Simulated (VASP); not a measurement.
Write the native input for VASP 6.6.1 that does the following.

```yaml
Task: relaxation of cell and atoms
Functional: PBE
Potentials_or_basis: VASP PAW PBE potentials, release 64 (Zr_sv, Ga_d, S)
Cutoff: 600 eV
k_mesh: 8 × 8 × 8
Occupations: gaussian, width 0.1 eV
Spin: no spin polarisation
Dipole_correction: no
Further_INCAR_settings: ALGO = Fast; EDIFF = 1e-07; IBRION = 2; EDIFFG = -0.01; NSW = 100; ISIF = 3
```

The structure of ZrGa2S2 lies in POSCAR:

```
ZrGa2S2
1.0
    4.5561876046      0.0000000000      0.0000000000
    0.0000000000      4.5561876046      0.0000000000
    0.0000000000      0.0000000000      5.4191591784
Zr Ga S
1 2 2
Direct
    0.5000000000      0.5000000000      0.5511782505
    0.5000000000      0.0000000000      0.9171383037
    0.0000000000      0.5000000000      0.9171383037
    0.5000000000      0.0000000000      0.3510454161
    0.0000000000      0.5000000000      0.3510454161
```

The cell was generated, and may not be a known phase.

One way to write it, as run:

INCAR

```
ALGO = Fast ; EDIFF = 1E-7
EDIFFG = -0.01 ; ENCUT = 600
GGA = PE ; IBRION = 2
ISIF = 3 ; ISMEAR = 0
LASPH = T ; LCHARG = F
LREAL = F ; LWAVE = F
NELM = 100 ; NSW = 100
PREC = Accurate ; SIGMA = 0.1
```

KPOINTS

```
k-points
0
Gamma
  8 8 8
```

Potentials or basis: VASP PAW PBE potentials, release 64 (Zr_sv, Ga_d, S).

The run is started by

```bash
$ cat potpaw_PBE.64/Zr_sv/POTCAR potpaw_PBE.64/Ga_d/POTCAR potpaw_PBE.64/S/POTCAR > POTCAR
$ mpirun -np 1 vasp_std > vasp.out
```

Results of the run:

* Relaxed volume: 22.54 Å³/atom
* Relaxed cell: a = 4.555 Å, b = 4.555 Å, c = 5.430 Å, α = 90.00°, β = 90.00°, γ = 90.00°
* Space group after relaxing (to 0.1 Å): P4mm (No. 99)
* Energy gained by relaxing: 0.2 meV/atom
* Ionic steps: 5
* Pressure after relaxing: 0.0 GPa
* Largest force after relaxing: 0.007 eV/Å
* Band gap on the k mesh: zero (bands 25 and 26 overlap by 1.42 eV)

Wall time 46 min on 1 thread of Oxide Virtual Turin-like Processor, with other jobs on the host, peak memory 0.44 GiB.
